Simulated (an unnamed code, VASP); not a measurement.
ZrS: VASP beside the unnamed code

```
Zr S
1.0
     0.00000    2.56714    2.56714
     2.56714    0.00000    2.56714
     2.56714    2.56714    0.00000
Zr S
1 1
Direct
  0.00000 0.00000 0.00000
  0.50000 0.50000 0.50000
```

Alike in both runs: task single point; functional LDA; k mesh 16 × 16 × 16; occupations gaussian, width 0.15 eV; no spin polarisation.

|  | VASP | unnamed code |
| --- | --- | --- |
| version | VASP 6.6.1 | unnamed code |
| potentials or method | VASP PAW LDA potentials, release 64 (Zr_sv, S) | scalar-relativistic, plane waves, PAW |
| plane-wave cutoff (eV) | 520 | 420 |
| valence electrons in the cell | 18 | 18 |

The unnamed code gave:

| Property | Result |
| --- | --- |
| gap on the k mesh at the Fermi level (eV) | none |
| pressure (GPa) | 0.0 |

Problem. Estimate VASP's values.

Solution. gap on the k mesh at the Fermi level (eV): none; pressure (GPa): 0.2.

The unnamed code warns that its potentials were made for another functional, while VASP's fit it. LDA's correlation is that of Perdew and Zunger in VASP and of Perdew and Wang (1992) in the unnamed code. A gap of «none» marks a metal or a gap that the smearing closes.

Run times:

|  | VASP | unnamed code |
| --- | --- | --- |
| wall time | not given | 8 s |
| run on | 1 core | 1 thread |
| processor | Intel Xeon Platinum 8259CL (Skylake/Cascade Lake) | Arm Neoverse N1 |
| launch command | `mpirun -np 1 vasp_std > vasp.out` | `dft run input.yaml --threads 1 --pin off --max-ram 2048MiB --backend cpu --events-out ev --progress --plain --runs-dir out` |

Each time is that of a single run on a shared host, so it is rough. A run may also have computed things that aren't shown. The unnamed code was a development build.
